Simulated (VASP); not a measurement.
# C (Fmmm) in VASP: further runs

Runs on C. Level: r2SCAN. Tasks: single point.

Everything below comes from runs of VASP 6.6.1. Logs are shortened: lines on timing, memory, paths and dates and some standing lists are left out, and cuts for length are marked.

## (1) The cell of the first run

The structure is orthorhombic, space group Fmmm (No. 69). Conventional cell: a = 2.585 Å, b = 4.254 Å, c = 7.124 Å, α = 90.00°, β = 90.00°, γ = 90.00°. C (site symmetry m2m) has 3 C at 1.42 to 1.47 Å within 1.9 Å.

## (2) Single point, r2SCAN (strain +0.0525 x Voigt [1, 0, 0, 0, 0, 0])

Contents of POSCAR:

```
C
1.0
    0.0000000000      2.1267565393      3.5617636578
    1.2923870675      0.0000000000      3.5617636578
    1.2923870675      2.1267565393      0.0000000000
C
2
Direct
    0.1667039277      0.8332960723      0.1667039277
    0.8332960723      0.1667039277      0.8332960723
```

Contents of INCAR.step1:

```
SYSTEM = C
  PREC = Accurate
  ENCUT = 520
  ISMEAR = 0
  SIGMA = 0.05
  LREAL = .FALSE.
  LASPH = .TRUE.
  NELM = 100
  NBANDS = 11
  GGA = PE
  ALGO = Normal
  EDIFF = 1E-4
  LWAVE = .TRUE.
  LCHARG = .FALSE.
```

Contents of INCAR.step2:

```
SYSTEM = C
  PREC = Accurate
  ENCUT = 520
  EDIFF = 1E-6
  ISMEAR = 0
  SIGMA = 0.05
  LREAL = .FALSE.
  LASPH = .TRUE.
  NELM = 100
  ALGO = Normal
  ISIF = 2
  LWAVE = .FALSE.
  LCHARG = .FALSE.
  METAGGA = R2SCAN
  LMIXTAU = .TRUE.
  NBANDS = 11
  ISTART = 1
```

Contents of KPOINTS:

```
regular mesh
0
G
  14 14 14
  0 0 0
```

Potentials or basis: VASP PAW PBE potentials, release 64 (C).

Started as:

```sh
> cat potpaw_PBE.64/C/POTCAR > POTCAR
> cp INCAR.step1 INCAR
> mpirun -np 1 vasp_std > vasp.out
> cp INCAR.step2 INCAR
> mpirun -np 1 vasp_std > vasp.out
```

OUTCAR:

```text
SYSTEM = C
   PREC = Accurate
   ENCUT = 520
   EDIFF = 1E-6
   ISMEAR = 0
   LREAL = .FALSE.
   LASPH = .TRUE.
   NELM = 100
   ISIF = 2
   METAGGA = R2SCAN
   ISTART = 1

 ion  position               nearest neighbor table
   1  0.167  0.833  0.167-   2 1.42   2 1.47   2 1.47
   2  0.833  0.167  0.833-   1 1.42   1 1.47   1 1.47

  LATTYP: Found a face centered orthorhombic cell.
 ALAT       =     2.5847741350
 B/A-ratio  =     1.6456033899
 C/A-ratio  =     2.7559573655

  Lattice vectors:

 A1 = (   0.0000000000,   2.1267565393,   3.5617636578)
 A2 = (   1.2923870675,   0.0000000000,   3.5617636578)
 A3 = (   1.2923870675,   2.1267565393,   0.0000000000)

Analysis of symmetry for initial positions (statically):
=====================================================================
 Subroutine PRICEL returns:
 Original cell was already a primitive cell.

 Routine SETGRP: Setting up the symmetry group for a
 face centered orthorhombic supercell.

 Subroutine GETGRP returns: Found  8 space group operations
 (whereof  8 operations were pure point group operations)
 out of a pool of  8 trial point group operations.

The static configuration has the point symmetry D_2h.

Analysis of symmetry for dynamics (positions and initial velocities):
=====================================================================
 Subroutine PRICEL returns:
 Original cell was already a primitive cell.

 Routine SETGRP: Setting up the symmetry group for a
 face centered orthorhombic supercell.

 Subroutine GETGRP returns: Found  8 space group operations
 (whereof  8 operations were pure point group operations)
 out of a pool of  8 trial point group operations.

The dynamic configuration has the point symmetry D_2h.

 Subroutine INISYM returns: Found  8 space group operations
 (whereof  8 operations are pure point group operations),
 and found     1 'primitive' translations

----------------------------------------------------------------------------------------

                                     Primitive cell

  volume of cell :      19.5797

  direct lattice vectors                    reciprocal lattice vectors
     0.000000000  2.126756539  3.561763658    -0.386880999  0.235099783  0.140379893
     1.292387067  0.000000000  3.561763658     0.386880999 -0.235099783  0.140379893
     1.292387067  2.126756539  0.000000000     0.386880999  0.235099783 -0.140379893

  length of vectors
     4.148403757  3.788987290  2.488645758     0.473978195  0.473978195  0.473978195

  position of ions in fractional coordinates (direct lattice)
     0.166703928  0.833296072  0.166703928
     0.833296072  0.166703928  0.833296072

  ion indices of the primitive-cell ions
   primitive index   ion index
                 1           1
                 2           2

----------------------------------------------------------------------------------------

 KPOINTS: regular mesh

Automatic generation of k-mesh.
 Grid dimensions read from file:
 generate k-points for:   14   14   14

 Generating k-lattice:

  Cartesian coordinates                     Fractional coordinates (reciprocal lattice)
    -0.027634357  0.016792842  0.010027135     0.071428571  0.000000000  0.000000000
     0.027634357 -0.016792842  0.010027135     0.000000000  0.071428571  0.000000000
     0.027634357  0.016792842 -0.010027135     0.000000000  0.000000000  0.071428571

  Length of vectors
     0.033855585  0.033855585  0.033855585

  Shift w.r.t. Gamma in fractional coordinates (k-lattice)
     0.000000000  0.000000000  0.000000000

 Subroutine IBZKPT returns following result:
 ===========================================

 Found    428 irreducible k-points:

 Following reciprocal coordinates:
            Coordinates               Weight
  0.000000  0.000000  0.000000      1.000000
  0.071429 -0.000000  0.000000      8.000000
  0.142857 -0.000000  0.000000      8.000000
  0.214286 -0.000000 -0.000000      8.000000
  0.285714  0.000000  0.000000      8.000000
  0.357143 -0.000000  0.000000      8.000000
[... 16 lines left out ...]
  0.214286  0.142857  0.000000      8.000000
  0.285714  0.142857 -0.000000      8.000000
 [... further k-points ...]
   k-points           NKPTS =    428   k-points in BZ     NKDIM =    428   number of bands    NBANDS=     11
   number of dos      NEDOS =    301   number of ions     NIONS =      2
   total plane-waves  NPLWV =  17920
   dimension x,y,z NGX =    32 NGY =   28 NGZ =   20
   dimension x,y,z NGXF=    64 NGYF=   56 NGZF=   40
   ions per type =               2
   NGX,Y,Z   is equivalent  to a cutoff of  12.82, 12.29, 13.36 a.u.
   NGXF,Y,Z  is equivalent  to a cutoff of  25.65, 24.57, 26.72 a.u.
 SYSTEM =  C
   PREC   = accura    normal or accurate (medium, high low for compatibility)
   ISTART =      1    job   : 0-new  1-cont  2-samecut
   ICHARG =      0    charge: 1-file 2-atom 10-const
   ISPIN  =      1    spin polarized calculation?
   LNONCOLLINEAR =      F non collinear calculations
   LSORBIT =      F    spin-orbit coupling
   LASPH  =      T    aspherical Exc in radial PAW
   ENCUT  =  520.0 eV  38.22 Ry    6.18 a.u.   7.71  7.05  4.63*2*pi/ulx,y,z
   NELM   =    100;   NELMIN=  2; NELMDL=  0     # of ELM steps
   EDIFF  = 0.1E-05   stopping-criterion for ELM
   LREAL  =      F    real-space projection
   EDIFFG = 0.1E-04   stopping-criterion for IOM
   NSW    =      0    number of steps for IOM
   IBRION =     -1    ionic relax: 0-MD 1-quasi-New 2-CG
   NFREE  =      0    steps in history (QN), initial steepest desc. (CG)
   ISIF   =      2    stress and relaxation
   ISYM   =      2    0-nonsym 1-usesym 2-fastsym
   POTIM  = 0.5000    time-step for ionic-motion
   TEBEG  =    0.0;   TEEND  =   0.0 temperature during run
   PSTRESS=    0.0 pullay stress
   NELECT =       8.0000    total number of electrons
   NUPDOWN=      -1.0000    fix difference up-down
   EMIN   =  10.00;   EMAX   =-10.00  energy-range for DOS
   EFERMI =   0.00;   METHOD = LEGACY
   ISMEAR =     0;   SIGMA  =   0.05  broadening in eV -4-tet -1-fermi 0-gaus
   EFERMI_NEDOS =   21; number of points for ismear=-14 and -15
   IALGO  =     38    algorithm
   IMIX   =      4    mixing-type and parameters
     AMIX     =   0.40;   BMIX     =  1.00
     AMIX_MAG =   1.60;   BMIX_MAG =  1.00
  volume/ion in A,a.u.               =       9.79        66.07
  Fermi-wavevector in a.u.,A,eV,Ry     =   1.214795  2.295630 20.078484  1.475727
  Thomas-Fermi vector in A             =   2.350203
   LORBIT       =      0    0 simple, 1 ext, 2 COOP (PROOUT), +10 PAW based schemes
   METAGGA = R2SCAN    functional components
   LHFCALC =     F    Hartree Fock is set to
   AEXX    =    0.0000 exact exchange contribution
   IVDW    =     0    specifies the selected vdW correction
   LEPSILON=     F    determine dielectric tensor
   LRPA    =     F    only Hartree local field effects (RPA)
 non-spin polarized calculation
 Gauss-broadening in eV      SIGMA  =   0.05
  energy-cutoff  :      520.00
  volume of cell :       19.58
 maximum number of plane-waves:       542
   NGX = 15   NGY = 15   NGZ =  9

 number of electron       8.0000000 magnetization

 Free energy of the ion-electron system (eV)
  ---------------------------------------------------
  ext. energy  EPLUGINS =         0.00000000
  ---------------------------------------------------
  free energy    TOTEN  =       -19.72965846 eV

  energy without entropy =      -19.72951971  energy(sigma->0) =      -19.72958909

 E-fermi :   3.9563     XC(G=0): -10.5518

 val. band max:        3.9481717365   @ k =   0.4286  -0.2143   0.3571
 cond. band min:       3.9744542512   @ k =  -0.3571   0.0000   0.3571
 fundamental gap:      0.0262825146
 Fermi energy:         3.9562730302

 k-point     1 :       0.0000    0.0000    0.0000
  band No.  band energies     occupation
      1     -16.5713      2.00000
      2      -3.0612      2.00000
      3       0.4699      2.00000
      4       0.5652      2.00000
      5       7.9775      0.00000
      6      11.4819      0.00000
      7      12.1648      0.00000
      8      15.1841      0.00000
      9      15.6935      0.00000
     10      26.8286      0.00000
     11      28.0523      0.00000

 k-point     2 :       0.0714   -0.0000    0.0000
  band No.  band energies     occupation
      1     -16.4490      2.00000
      2      -2.9485      2.00000
      3      -0.0427      2.00000
      4       0.3145      2.00000
      5       8.1742      0.00000
      6      11.7358      0.00000
      7      12.5967      0.00000
      8      14.7363      0.00000
      9      15.8775      0.00000
     10      27.1178      0.00000
     11      27.3058      0.00000

 k-point     3 :       0.1429   -0.0000    0.0000
  band No.  band energies     occupation
      1     -16.0835      2.00000
      2      -2.6106      2.00000
      3      -1.4116      2.00000
      4      -0.2541      2.00000
      5       8.7619      0.00000
      6      12.0868      0.00000
      7      13.5045      0.00000
      8      13.8147      0.00000
      9      16.6124      0.00000
     10      25.3450      0.00000
     11      28.1228      0.00000
[... 267 lines left out ...]
 k-point    23 :       0.2143    0.1429    0.0000
  band No.  band energies     occupation
      1     -16.3992      2.00000
      2      -3.4112      2.00000
      3      -0.0497      2.00000
      4       0.3146      2.00000
      5       9.3762      0.00000
      6      11.7178      0.00000
      7      12.5789      0.00000
      8      14.7944      0.00000
      9      15.8708      0.00000
     10      26.0803      0.00000
     11      27.1025      0.00000

 k-point    24 :       0.2857    0.1429   -0.0000
  band No.  band energies     occupation
      1     -16.0221      2.00000
      2      -3.1643      2.00000
      3      -1.4253      2.00000
      4      -0.2551      2.00000
      5      10.2688      0.00000
      6      12.0759      0.00000
      7      13.5889      0.00000
      8      13.8273      0.00000
      9      16.5840      0.00000
     10      24.9294      0.00000
     11      27.7644      0.00000

 [... further k-points ...]

------------------------ aborting loop because EDIFF is reached ----------------------------------------

  FORCE on cell =-STRESS in cart. coord.  units (eV):
  Direction    XX          YY          ZZ          XY          YZ          ZX
  --------------------------------------------------------------------------------------
  -------------------------------------------------------------------------------------
  Total       -5.6161807     -0.7157112     -0.0083864     -0.0000000      0.0000000      0.0000000
  in kB     -459.5641879    -58.5656433     -0.6862443     -0.0000000      0.0000000      0.0000000
  external PRESSURE =    -172.9386918 kB  Pullay stress =       0.0000000 kB

 VOLUME and BASIS-vectors are now :
 -----------------------------------------------------------------------------
  energy-cutoff  :      520.00
  volume of cell :       19.58
      direct lattice vectors                 reciprocal lattice vectors
     0.000000000  2.126756539  3.561763658    -0.386880999  0.235099783  0.140379893
     1.292387067  0.000000000  3.561763658     0.386880999 -0.235099783  0.140379893
     1.292387067  2.126756539  0.000000000     0.386880999  0.235099783 -0.140379893

 POSITION                                       TOTAL-FORCE (eV/Angst)
 -----------------------------------------------------------------------------------
      1.29239      0.70908      3.56176         0.000000      0.335930      0.000000
      1.29239      3.54444      3.56176         0.000000     -0.335930      0.000000
 -----------------------------------------------------------------------------------
    total drift:                               -0.000000     -0.000000      0.000000

  FREE ENERGIE OF THE ION-ELECTRON SYSTEM (eV)
  ---------------------------------------------------
  free  energy   TOTEN  =       -19.7296584625 eV

  energy  without entropy=      -19.7295197096  energy(sigma->0) =      -19.72958909
```

It took 3.5 min on 1 thread of Intel Xeon Platinum 8488C (Sapphire Rapids), shared host; peak memory 0.19 GiB.

Results:

```
Free energy   : -19.7297 eV
Pressure      : -17.3 GPa
Largest force : 0.336 eV/Å
```

Forces on the atoms (eV/Å):
```
C    0.000  0.336  0.000
C    0.000 -0.336  0.000
```

Stress tensor (GPa, compression positive):
```
-45.96   0.00   0.00
  0.00  -5.86   0.00
  0.00   0.00  -0.07
```

Caveat: the cell differs from its parent crystal (strain +0.0525 x Voigt [1, 0, 0, 0, 0, 0]); the stress differs along the axes, from -46 to -0 GPa; the PAW data sets were made with another functional, which shifts forces and pressure a little.

## (3) Single point, r2SCAN (strain +0.0600 x Voigt [1, 0, 0, 0, 0, 0])

Contents of POSCAR:

```
C
1.0
    0.0000000000      2.1267565393      3.5617636578
    1.3015964766      0.0000000000      3.5617636578
    1.3015964766      2.1267565393      0.0000000000
C
2
Direct
    0.1667039277      0.8332960723      0.1667039277
    0.8332960723      0.1667039277      0.8332960723
```

Contents of INCAR.step1:

```
PREC = Accurate
ENCUT = 520
ISMEAR = 0
SIGMA = 0.05
LREAL = False
LASPH = True
NELM = 100
NBANDS = 11
GGA = PE
ALGO = Normal
EDIFF = 1E-4
LWAVE = True
LCHARG = False
```

Contents of INCAR.step2:

```
PREC = Accurate
ENCUT = 520
EDIFF = 1E-6
ISMEAR = 0
SIGMA = 0.05
LREAL = False
LASPH = True
NELM = 100
ALGO = Normal
ISIF = 2
LWAVE = False
LCHARG = True
METAGGA = R2SCAN
LMIXTAU = True
LELF = True
LVHAR = True
NBANDS = 11
ISTART = 1
```

Contents of KPOINTS:

```
regular mesh
0
Gamma
  14 14 14
```

Potentials or basis: VASP PAW PBE potentials, release 64 (C).

Started as:

```sh
> cat potpaw_PBE.64/C/POTCAR > POTCAR
> cp INCAR.step1 INCAR
> mpirun -np 1 vasp_std > vasp.out
> cp INCAR.step2 INCAR
> mpirun -np 1 vasp_std > vasp.out
```

It took 3.6 min on 1 thread of Intel Xeon Platinum 8488C (Sapphire Rapids), shared host; peak memory 0.2 GiB.

It converged, with:

- Free energy: -19.6874 eV
- Pressure: -19.4 GPa
- Largest force: 0.339 eV/Å

Forces in eV/Å, atoms in the order of the input:
```
C    0.000  0.339  0.000
C    0.000 -0.339  0.000
```

Stress tensor (GPa, compression positive):
```
-51.33   0.00   0.00
  0.00  -6.71   0.00
  0.00   0.00  -0.09
```

Caveat: the cell differs from its parent crystal (strain +0.0600 x Voigt [1, 0, 0, 0, 0, 0]); the stress differs along the axes, from -51 to -0 GPa; the PAW data sets were made with another functional, which shifts forces and pressure a little.
